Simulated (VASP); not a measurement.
# SiC: single point with r2SCAN

SiC:

```xyz
8
Lattice="-3.0760 0.0000 0.0000 -1.5380 -2.6639 0.0000 -2.6913 -1.5538 10.0960" Properties=species:S:1:pos:R:3 pbc="T T T"
Si   -1.5380   -0.8880    6.6003
Si   -1.5380   -0.8880    1.5523
Si   -3.0760   -1.7759    9.1243
Si   -3.0760   -1.7759    4.0763
C    -1.5380   -0.8880    8.5437
C    -1.5380   -0.8880    3.4957
C    -3.0760   -1.7759    0.9717
C    -3.0760   -1.7759    6.0197
```

This cell differs from its parent crystal: the part above a cut slid along it.

* Program: VASP 6.6.1
* Task: single point
* Functional: r2SCAN
* Potentials or basis: VASP PAW PBE potentials, release 64 (Si, C)
* Cutoff: 520 eV
* k mesh: 8 × 8 × 3
* Occupations: gaussian, width 0.05 eV
* Spin: no spin polarisation
* Dipole correction: no
* Further INCAR settings: ALGO = Normal; EDIFF = 1e-06; NBANDS = 26

- Pressure: 0.1 GPa
- Largest force: 1.946 eV/Å
- Band gap on the k mesh: 0.37 eV (least direct gap 0.78 eV)

Forces on the atoms (eV/Å):
```
Si  -0.241 -0.139  0.225
Si  -0.237 -0.137  0.790
Si  -0.380 -0.220  0.461
Si  -0.022 -0.013  0.472
C   -0.570 -0.329 -1.831
C    0.128  0.074 -0.376
C    1.364  0.787  0.815
C   -0.042 -0.024 -0.556
```

Stress tensor (GPa, compression positive):
```
-1.90  3.49  7.79
 3.49 -5.93  4.50
 7.79  4.50  8.12
```

Levels at points of the mesh, in eV from the valence-band top:
| k point | band 14 | band 15 | band 16 | band 17 | band 18 | band 19 |
| --- | --- | --- | --- | --- | --- | --- |
| (0.00, 0.00, 0.00) | -0.94 | -0.89 | -0.04 | 4.05 | 4.96 | 5.65 |
| (0.50, 0.00, 0.00) | -3.10 | -2.23 | -0.41 | 0.37 | 2.14 | 3.07 |
| (0.50, 0.50, 0.00) | -3.01 | -2.13 | -1.73 | 1.46 | 2.13 | 2.96 |

Wall time 7.2 min on 1 thread of AMD EPYC 7R13 Processor (Zen 3) (shared host), peak memory 0.23 GiB.

Caveat: the cell differs from its parent crystal (the part above a cut slid along it); the stress differs along the axes, from -6 to 8 GPa; semilocal functionals underestimate gaps, and a narrow one can read as zero; the PAW data sets were made with another functional, which shifts forces and pressure a little. A k mesh can miss the band edges.
